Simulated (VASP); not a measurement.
# SbMo (anti NiAs type) (P6_3/mmc) in VASP: relaxation of cell and atoms with PBEsol

Aim: the relaxation of cell and atoms of SbMo (anti NiAs type) with PBEsol.

All numbers are computed with VASP 6.6.1; they aren't measurements. Logs are shortened: lines on timing, memory, paths and dates and some standing lists are left out, and cuts for length are marked.

### 1 The cell of the first run

Symmetry: P6_3/mmc, No. 194, hexagonal system. Conventional cell: a = 3.521 Å, b = 3.521 Å, c = 5.458 Å, α = 90.00°, β = 90.00°, γ = 120.00°. Within 3.2 Å of Sb (site symmetry -3m) lie 6 Mo at 2.45 Å and 2 Sb at 2.73 Å. Within 3.2 Å of Mo (site symmetry -6m2) lie 6 Sb at 2.45 Å.

### 2 Relaxation of cell and atoms, PBEsol, target pressure 93 GPa, at which the enthalpy is minimised

File INCAR:

```
SYSTEM = SbMo
PREC = Accurate
ENCUT = 600
EDIFF = 1E-7
ISMEAR = -1
SIGMA = 0.08
LREAL = .False.
LASPH = .True.
NELM = 80
ALGO = Normal
ISIF = 3
LWAVE = .False.
LCHARG = .False.
GGA = PS
IBRION = 2
NSW = 60
EDIFFG = -0.005
PSTRESS = 930.0
```

File KPOINTS:

```
Automatic mesh
0
Gamma
  10 10 6
  0 0 0
```

File POSCAR:

```
SbMo
1.0
    3.5214240983      0.0000000000      0.0000000000
   -1.7607120491      3.0496427266      0.0000000000
    0.0000000000      0.0000000000      5.4582073523
Sb Mo
2 2
Direct
    0.0000000000      0.0000000000      0.0000000000
    0.0000000000      0.0000000000      0.5000000000
    0.3333333333      0.6666666667      0.2500000000
    0.6666666667      0.3333333333      0.7500000000
```

Potentials or basis: VASP PAW PBE potentials, release 64 (Sb, Mo_sv).

Command:

```console
cat potpaw_PBE.64/Sb/POTCAR potpaw_PBE.64/Mo_sv/POTCAR > POTCAR
mpirun -np 1 vasp_std > vasp.out
```

OUTCAR:

```text
SYSTEM = SbMo
   PREC = Accurate
   ENCUT = 600
   EDIFF = 1E-7
   ISMEAR = -1
   LREAL = .False.
   LASPH = .True.
   NELM = 80
   ISIF = 3
   GGA = PS
   IBRION = 2
   NSW = 60
   EDIFFG = -0.005
   PSTRESS = 930.0

 ion  position               nearest neighbor table
   1  0.000  0.000  0.000-   3 2.45   4 2.45   3 2.45   4 2.45   4 2.45   3 2.45   2 2.73   2 2.73

   2  0.000  0.000  0.500-   3 2.45   4 2.45   3 2.45   4 2.45   4 2.45   3 2.45   1 2.73   1 2.73

   3  0.333  0.667  0.250-   1 2.45   2 2.45   1 2.45   2 2.45   1 2.45   2 2.45   4 3.40   4 3.40
                             4 3.40   4 3.40   4 3.40   4 3.40
   4  0.667  0.333  0.750-   1 2.45   2 2.45   1 2.45   2 2.45   1 2.45   2 2.45   3 3.40   3 3.40
                             3 3.40   3 3.40   3 3.40   3 3.40

  LATTYP: Found a hexagonal cell.
 ALAT       =     3.5214240983
 C/A-ratio  =     1.5500000000

  Lattice vectors:

 A1 = (   3.5214240983,   0.0000000000,   0.0000000000)
 A2 = (  -1.7607120491,   3.0496427266,   0.0000000000)
 A3 = (   0.0000000000,   0.0000000000,   5.4582073523)

Analysis of symmetry for initial positions (statically):
=====================================================================
 Subroutine PRICEL returns:
 Original cell was already a primitive cell.

 Routine SETGRP: Setting up the symmetry group for a
 hexagonal supercell.

 Subroutine GETGRP returns: Found 24 space group operations
 (whereof 12 operations were pure point group operations)
 out of a pool of 24 trial point group operations.

The static configuration has the point symmetry D_3d.
 The point group associated with its full space group is D_6h.

Analysis of symmetry for dynamics (positions and initial velocities):
=====================================================================
 Subroutine PRICEL returns:
 Original cell was already a primitive cell.

 Routine SETGRP: Setting up the symmetry group for a
 hexagonal supercell.

 Subroutine GETGRP returns: Found 24 space group operations
 (whereof 12 operations were pure point group operations)
 out of a pool of 24 trial point group operations.

The dynamic configuration has the point symmetry D_3d.
 The point group associated with its full space group is D_6h.

 Subroutine INISYM returns: Found 24 space group operations
 (whereof 12 operations are pure point group operations),
 and found     1 'primitive' translations

----------------------------------------------------------------------------------------

                                     Primitive cell

  volume of cell :      58.6162

  direct lattice vectors                    reciprocal lattice vectors
     3.521424098  0.000000000  0.000000000     0.283976020  0.163953632  0.000000000
    -1.760712049  3.049642727  0.000000000     0.000000000  0.327907263  0.000000000
     0.000000000  0.000000000  5.458207352     0.000000000  0.000000000  0.183210335

  length of vectors
     3.521424098  3.521424098  5.458207352     0.327907263  0.327907263  0.183210335

  position of ions in fractional coordinates (direct lattice)
     0.000000000  0.000000000  0.000000000
     0.000000000  0.000000000  0.500000000
     0.333333333  0.666666667  0.250000000
     0.666666667  0.333333333  0.750000000

  ion indices of the primitive-cell ions
   primitive index   ion index
                 1           1
                 2           2
                 3           3
                 4           4

----------------------------------------------------------------------------------------

 KPOINTS: Automatic mesh

Automatic generation of k-mesh.
 Grid dimensions read from file:
 generate k-points for:   10   10    6

 Generating k-lattice:

  Cartesian coordinates                     Fractional coordinates (reciprocal lattice)
     0.028397602  0.016395363  0.000000000     0.100000000  0.000000000  0.000000000
     0.000000000  0.032790726  0.000000000     0.000000000  0.100000000  0.000000000
     0.000000000  0.000000000  0.030535056     0.000000000  0.000000000  0.166666667

  Length of vectors
     0.032790726  0.032790726  0.030535056

  Shift w.r.t. Gamma in fractional coordinates (k-lattice)
     0.000000000  0.000000000  0.000000000

 Subroutine IBZKPT returns following result:
 ===========================================

 Found     56 irreducible k-points:

 Following reciprocal coordinates:
            Coordinates               Weight
  0.000000  0.000000  0.000000      1.000000
  0.100000  0.000000  0.000000      6.000000
  0.200000  0.000000  0.000000      6.000000
  0.300000 -0.000000  0.000000      6.000000
  0.400000  0.000000  0.000000      6.000000
  0.500000  0.000000  0.000000      3.000000
[... 16 lines left out ...]
  0.300000  0.100000  0.166667     24.000000
  0.400000  0.100000  0.166667     24.000000
 [... further k-points ...]
   k-points           NKPTS =     56   k-points in BZ     NKDIM =     56   number of bands    NBANDS=     23
   number of dos      NEDOS =    301   number of ions     NIONS =      4
   total plane-waves  NPLWV =  37632
   dimension x,y,z NGX =    28 NGY =   28 NGZ =   48
   dimension x,y,z NGXF=    56 NGYF=   56 NGZF=   96
   ions per type =               2   2
   NGX,Y,Z   is equivalent  to a cutoff of  13.22, 13.22, 14.62 a.u.
   NGXF,Y,Z  is equivalent  to a cutoff of  26.44, 26.44, 29.24 a.u.
 SYSTEM =  SbMo
   PREC   = accura    normal or accurate (medium, high low for compatibility)
   ISTART =      0    job   : 0-new  1-cont  2-samecut
   ICHARG =      2    charge: 1-file 2-atom 10-const
   ISPIN  =      1    spin polarized calculation?
   LNONCOLLINEAR =      F non collinear calculations
   LSORBIT =      F    spin-orbit coupling
   LASPH  =      T    aspherical Exc in radial PAW
   ENCUT  =  600.0 eV  44.10 Ry    6.64 a.u.   7.03  7.03 10.90*2*pi/ulx,y,z
   NELM   =     80;   NELMIN=  2; NELMDL= -5     # of ELM steps
   EDIFF  = 0.1E-06   stopping-criterion for ELM
   LREAL  =      F    real-space projection
   EDIFFG = -.5E-02   stopping-criterion for IOM
   NSW    =     60    number of steps for IOM
   IBRION =      2    ionic relax: 0-MD 1-quasi-New 2-CG
   NFREE  =      1    steps in history (QN), initial steepest desc. (CG)
   ISIF   =      3    stress and relaxation
   ISYM   =      2    0-nonsym 1-usesym 2-fastsym
   POTIM  = 0.5000    time-step for ionic-motion
   TEBEG  =    0.0;   TEEND  =   0.0 temperature during run
   PSTRESS=  930.0 pullay stress
   NELECT =      38.0000    total number of electrons
   NUPDOWN=      -1.0000    fix difference up-down
   EMIN   =  10.00;   EMAX   =-10.00  energy-range for DOS
   EFERMI =   0.00;   METHOD = LEGACY
   ISMEAR =    -1;   SIGMA  =   0.08  broadening in eV -4-tet -1-fermi 0-gaus
   EFERMI_NEDOS =   21; number of points for ismear=-14 and -15
   IALGO  =     38    algorithm
   IMIX   =      4    mixing-type and parameters
     AMIX     =   0.40;   BMIX     =  1.00
     AMIX_MAG =   1.60;   BMIX_MAG =  1.00
  volume/ion in A,a.u.               =      14.65        98.89
  Fermi-wavevector in a.u.,A,eV,Ry     =   1.416871  2.677498 27.314007  2.007523
  Thomas-Fermi vector in A             =   2.538160
   LORBIT       =      0    0 simple, 1 ext, 2 COOP (PROOUT), +10 PAW based schemes
   GGA     = PS    functional components
   LHFCALC =     F    Hartree Fock is set to
   AEXX    =    0.0000 exact exchange contribution
   IVDW    =     0    specifies the selected vdW correction
   LEPSILON=     F    determine dielectric tensor
   LRPA    =     F    only Hartree local field effects (RPA)
 conjugate gradient relaxation of ions
 non-spin polarized calculation
  energy-cutoff  :      600.00
  volume of cell :       58.62
 maximum number of plane-waves:      1979
   NGX = 15   NGY = 15   NGZ = 21

--------------------------------------- Ionic step        1  -------------------------------------------

 number of electron      38.0000003 magnetization

 Free energy of the ion-electron system (eV)
  ---------------------------------------------------
  ext. energy  EPLUGINS =         0.00000000
  ---------------------------------------------------
  free energy    TOTEN  =       -24.30907792 eV

  energy without entropy =      -24.23834812  energy(sigma->0) =      -24.27371302

------------------------ aborting loop because EDIFF is reached ----------------------------------------

  FORCE on cell =-STRESS in cart. coord.  units (eV):
  Direction    XX          YY          ZZ          XY          YZ          ZX
  --------------------------------------------------------------------------------------
  -------------------------------------------------------------------------------------
  Total       32.4930665     32.4930665     42.3248145      0.0000000      0.0000000     -0.0000000
  in kB      888.1451651    888.1451650   1156.8800178      0.0000000      0.0000000     -0.0000000
  external PRESSURE =      47.7234493 kB  Pullay stress =     930.0000000 kB
[... 103 lines left out ...]
  energy  without entropy=      -27.3248579062  energy(sigma->0) =      -27.35981505

  enthalpy is  TOTEN    =         9.1293495579 eV   P V=       36.5241217494

[... ionic steps 4 to 16 ...]

--------------------------------------- Ionic step       17  -------------------------------------------

 number of electron      38.0000009 magnetization

------------------------ aborting loop because EDIFF is reached ----------------------------------------
[... 75 lines left out ...]
--------------------------------------- Ionic step       19  -------------------------------------------

 number of electron      38.0000009 magnetization

 Free energy of the ion-electron system (eV)
  ---------------------------------------------------
  ext. energy  EPLUGINS =         0.00000000
  ---------------------------------------------------
  free energy    TOTEN  =       -27.12451937 eV

  energy without entropy =      -27.07113088  energy(sigma->0) =      -27.09782513

 E-fermi :  17.0475     XC(G=0): -13.8274

 val. band max:       17.0420734610   @ k =   0.1000   0.0000   0.0000
 cond. band min:      17.0501219398   @ k =   0.3000  -0.0000   0.1667
 fundamental gap:      0.0080484788
 Fermi energy:        17.0474739124

 k-point     1 :       0.0000    0.0000    0.0000
  band No.  band energies     occupation
      1     -43.4149      2.00000
      2     -43.4134      2.00000
      3     -18.0195      2.00000
      4     -17.9303      2.00000
      5     -17.1208      2.00000
      6     -17.1208      2.00000
[... 613 lines left out ...]
     22      19.7057      0.00000
     23      20.6376      0.00000

 [... further k-points ...]

------------------------ aborting loop because EDIFF is reached ----------------------------------------

  FORCE on cell =-STRESS in cart. coord.  units (eV):
  Direction    XX          YY          ZZ          XY          YZ          ZX
  --------------------------------------------------------------------------------------
  -------------------------------------------------------------------------------------
  Total       31.9912932     31.9912932     32.0131808      0.0000000      0.0000000     -0.0000000
  in kB      929.4698681    929.4698679    930.1057866      0.0000002      0.0000000     -0.0000000
  external PRESSURE =      -0.3181591 kB  Pullay stress =     930.0000000 kB
[... 23 lines left out ...]
  energy  without entropy=      -27.0711308838  energy(sigma->0) =      -27.09782513

  enthalpy is  TOTEN    =         4.8850203921 eV   P V=       32.0095397604

 reached required accuracy - stopping structural energy minimisation
```

Wall time 12 min (1 thread of Intel Xeon Platinum 8488C (Sapphire Rapids), shared host); peak memory 0.27 GiB.

Results:

- Free energy: -27.1245 eV
- Relaxed volume: 13.79 Å³/atom
- Relaxed cell: a = 2.845 Å, b = 2.845 Å, c = 7.868 Å, α = 90.00°, β = 90.00°, γ = 120.00°
- Space group after relaxing (to 0.1 Å): P6_3/mmc (No. 194)
- Energy change on relaxing (the run minimises the enthalpy): -703.9 meV/atom
- Ionic steps: 19
- Pressure after relaxing: 93.0 GPa
- Band gap on the k mesh: zero (bands 19 and 20 overlap by 2.06 eV)

Step by step:
```tsv
step	energy change (eV)	largest force (eV/Å)	pressure (GPa)	volume (Å³)
1	0.0000	0.0000	97.77	58.62
2	-2.5822	0.0000	66.72	62.12
3	-3.0857	0.0000	60.58	62.92
4	-3.2076	0.0000	59.77	62.94
5	-3.5647	0.0000	57.58	62.91
6	-4.2454	0.0000	54.33	62.57
7	-5.0976	0.0000	53.02	60.82
8	1.0448	0.0000	115.37	53.81
9	-5.0157	0.0000	55.00	60.10
10	-4.8810	0.0000	56.81	59.63
11	-3.6853	0.0000	78.46	56.78
12	-2.8785	0.0000	92.21	55.26
13	-2.8172	0.0000	93.24	55.15
14	-2.8162	0.0000	93.21	55.15
15	-2.8119	0.0000	93.12	55.14
16	-2.7981	0.0000	92.98	55.12
17	-2.8086	0.0000	93.09	55.13
18	-2.8089	0.0000	93.08	55.13
19	-2.8154	0.0000	92.97	55.15
```

Final structure:
```
CELL_PARAMETERS angstrom
2.84479 0.00000 0.00000
-1.42239 2.46366 0.00000
0.00000 0.00000 7.86824
ATOMIC_POSITIONS crystal
Sb 0.00000 0.00000 0.00000
Sb 0.00000 0.00000 0.50000
Mo 0.33333 0.66667 0.25000
Mo 0.66667 0.33333 0.75000
```

Levels at points of the mesh, in eV from the Fermi level:
| k point | band 16 | band 17 | band 18 | band 19 | band 20 | band 21 | band 22 | band 23 |
| --- | --- | --- | --- | --- | --- | --- | --- | --- |
| (0.00, 0.00, 0.00) | -1.61 | -1.16 | -1.16 | 0.32 | 0.32 | 0.81 | 0.81 | 6.86 |
| (0.50, 0.00, 0.00) | -2.31 | -1.79 | -0.54 | 0.04 | 0.63 | 2.36 | 3.63 | 3.67 |
| (0.00, 0.00, 0.50) | -1.41 | -1.41 | -1.41 | 0.61 | 0.61 | 0.61 | 0.61 | 7.26 |
| (0.50, 0.00, 0.50) | -3.24 | -1.50 | -1.50 | 1.16 | 1.16 | 3.62 | 3.62 | 4.14 |

Caveat: the cell is relaxed towards a set pressure, so the run minimises the enthalpy, not the energy; a cell axis changed by over 15 % at a fixed basis, so the end point is rough; the PAW data sets were made with another functional, which shifts forces and pressure a little; spin-orbit coupling is left out, which moves the levels of the heavy elements.
